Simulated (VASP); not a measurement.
A run of VASP 6.6.1 is set up as follows.

File INCAR:

```
  PREC = Accurate
  ENCUT = 500
  EDIFF = 1E-7
  ISMEAR = -1
  SIGMA = 0.05
  LREAL = F
  LASPH = T
  NELM = 120
  ALGO = Normal
  ISIF = 3
  LWAVE = F
  LCHARG = F
  GGA = PE
  IBRION = 2
  NSW = 32
  EDIFFG = -0.005
  PSTRESS = 2300.0
  GGA_COMPAT = F
  NELMIN = 4
```

KPOINTS

```
Automatic mesh
0
Gamma
  19 19 19
```

Contents of POSCAR:

```
Br
1.0
    0.0000000000      1.7509323682      1.7509323682
    1.7509323682      0.0000000000      1.7509323682
    1.7509323682      1.7509323682      0.0000000000
Br
1
Direct
    0.0000000000      0.0000000000      0.0000000000
```

Potentials or basis: VASP PAW PBE potentials, release 64 (Br).

Command:

```console
$ cat potpaw_PBE.64/Br/POTCAR > POTCAR
$ mpirun -np 1 vasp_std > vasp.out
```

**Question.** What does it give for the band gap on the k mesh?

**Answer.** Zero (an odd number of electrons rules out a gap without spin polarisation).

**Question.** What does it give for the space group after relaxing (to 0.1 Å)?

**Answer.** Fm-3m (No. 225).

**Question.** Estimate the relaxed cell.

**Answer.** a = 2.477 Å, b = 2.477 Å, c = 2.477 Å, α = 60.00°, β = 60.00°, γ = 60.00°.

Step by step:
```tsv
step	energy change (eV)	largest force (eV/Å)	pressure (GPa)	volume (Å³)
1	0.0000	0.0000	230.69	10.74
2	-0.1018	0.0000	225.56	10.81
3	-0.0134	0.0000	230.01	10.75
```

Caveat: the cell is relaxed towards a set pressure, so the run minimises the enthalpy, not the energy; an odd number of electrons without spin polarisation forces a metal; a magnetic or distorted state may lie lower.

Timing: the PBE cell relaxation behind this took 30 s of wall time on one MPI rank of Intel Xeon 8481C. The host was shared with other jobs, which can slow a run.
